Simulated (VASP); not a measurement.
The system is FeO.

```
CELL_PARAMETERS angstrom
0.00000 2.16300 2.16300
2.16300 0.00000 2.16300
2.16300 2.16300 0.00000
ATOMIC_POSITIONS crystal
Fe 0.00000 0.00000 0.00000
O 0.50000 0.50000 0.50000
```

Base run:

```yaml
Program: VASP 6.6.1
Functional: PBE
Potentials_or_basis: VASP PAW PBE potentials, release 64 (Fe, O)
Cutoff: 600 eV
k_mesh: 8 × 8 × 8
Occupations: fermi-dirac, width 0.02 eV
Spin: collinear spin, ferromagnetic start
Starting_moments: "[5.33, 0.0] μB"
Fixed_moment: 5.33 μB
```

Its results: pressure 30.4 GPa; site moments Fe +4.27; O +0.67 μB.

The run is repeated on the same cell with these changes: fixed moment from 5.33 μB to 3.81 μB; moments at the start from [5.33, 0.0] to [3.81, 0.0]. What comes out?

Pressure -4.6 GPa; site moments Fe +3.49; O +0.25 μB.

Caveats: the total moment is fixed, so each spin has its own Fermi level and the state may be an excited one; a cell with one magnetic atom can't hold antiferromagnetic order, which such compounds often take; the cell stands under pressure (at least some runs); the cell stands under tension (at least some runs).

Of two timed runs behind this (PBE single point; inputs of 2 atoms), the shorter took 10 s of wall time and the longer 24 s, on one MPI rank of Intel Xeon 8481C. Launch command: `mpirun -np 1 vasp_std > vasp.out`. The hosts were shared, so the times are rough.
